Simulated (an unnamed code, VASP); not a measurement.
**Two plane-wave programs on B24N23**

```xyz
47
Lattice="0.0000 0.0000 8.3612 7.5364 -4.3512 0.0000 0.0000 8.7023 0.0000" Properties=species:S:1:pos:R:3 pbc="T T T"
B     1.2561    2.1747    0.0000
B     5.0241   -0.0001    0.0000
B     3.7674    2.1751    0.0000
B     2.5119    4.3510    0.0000
B     1.2561    6.5277    0.0000
B     0.0002    4.3510    0.0000
B     6.2803    2.1758    0.0000
B     5.0245    4.3510    0.0000
B     3.7682   -2.1753    0.0000
B     2.5114    0.0004    0.0000
B     0.0008    0.0004    0.0000
B     6.2812   -2.1761    0.0000
B     0.0911    1.3978    4.1806
B     3.7784   -0.7311    4.1806
B     2.4210    1.3978    4.1806
B     1.2561    3.6377    4.1806
B     0.0047    5.8311    4.1806
B     6.3036   -0.7440    4.1806
B     4.9964    1.4397    4.1806
B     3.7450    3.6072    4.1806
B     2.5075    5.8311    4.1806
B     1.2561   -0.6200    4.1806
B     6.2701    3.6201    4.1806
B     5.0522   -2.9115    4.1806
N    -0.0001    1.4504    0.0000
N     3.7682   -0.7252    0.0000
N     2.5122    1.4504    0.0000
N     1.2561    3.6259    0.0000
N     0.0000    5.8016    0.0000
N     6.2804   -0.7252    0.0000
N     5.0243    1.4504    0.0000
N     3.7682    3.6259    0.0000
N     2.5121    5.8016    0.0000
N     1.2561   -0.7253    0.0000
N     6.2804    3.6260    0.0000
N     5.0243   -2.9008    0.0000
N     5.0411   -1.4601    4.1806
N     3.7163    0.7106    4.1806
N     2.4735    2.8631    4.1806
N     1.2561    5.0958    4.1806
N     0.0386    2.8631    4.1806
N     6.2803    0.7252    4.1806
N     5.0075    2.8911    4.1806
N     3.7682    5.0763    4.1806
N     2.4988   -1.3981    4.1806
N     0.0133    7.3042    4.1806
N     6.3323   -3.6406    4.1806
```

Change from the starting cell: N vacancy (site f), charge +0, atoms relaxed at the host's cell, started again with a moment of 3 muB.

Alike in both runs: functional PBE; k mesh 2 × 2 × 2; occupations gaussian, width 0.01 eV; collinear spin.

The unnamed code relaxed the structure, and its values are those at the end. VASP's run is a single point on that final structure, the one shown.

|  | VASP | unnamed code |
| --- | --- | --- |
| version | VASP 6.6.1 | unnamed code |
| potentials or method | VASP PAW PBE potentials, release 64 (B, N) | scalar-relativistic, plane waves, PAW |
| plane-wave cutoff (eV) | 520 | 420 |
| valence electrons in the cell | 187 | 187 |

The unnamed code gave:

* gap on the k mesh at the Fermi level (eV): 0.06
* least direct gap on the mesh (eV): 0.59
* rms of the force components (eV/Å): 0.002
* net moment per atom (μB): 0.02
* size of the moment on the site where the two differ most (μB): 0.05

Question: What did VASP give for the same quantities?

Answer: gap on the k mesh at the Fermi level (eV): 0.07; least direct gap on the mesh (eV): 0.60; rms of the force components (eV/Å): 0.004; net moment per atom (μB): 0.02; size of the moment on the site where the two differ most (μB): 0.10.

Site moments also hang on the region over which each program counts them.

Cost of the runs:

- unnamed code: 46 s of wall time on 4 threads of an Arm Neoverse V2, started by `dft run input.yaml --threads 4 --pin off --max-ram 6144MiB --backend cpu --events-out ev --progress --plain --runs-dir out`.

Each run was timed once on a host shared with other jobs, which can slow it. The unnamed code's time covers its whole relaxation, of 3 steps. The unnamed code was a development build. These times show the scale of the cost.
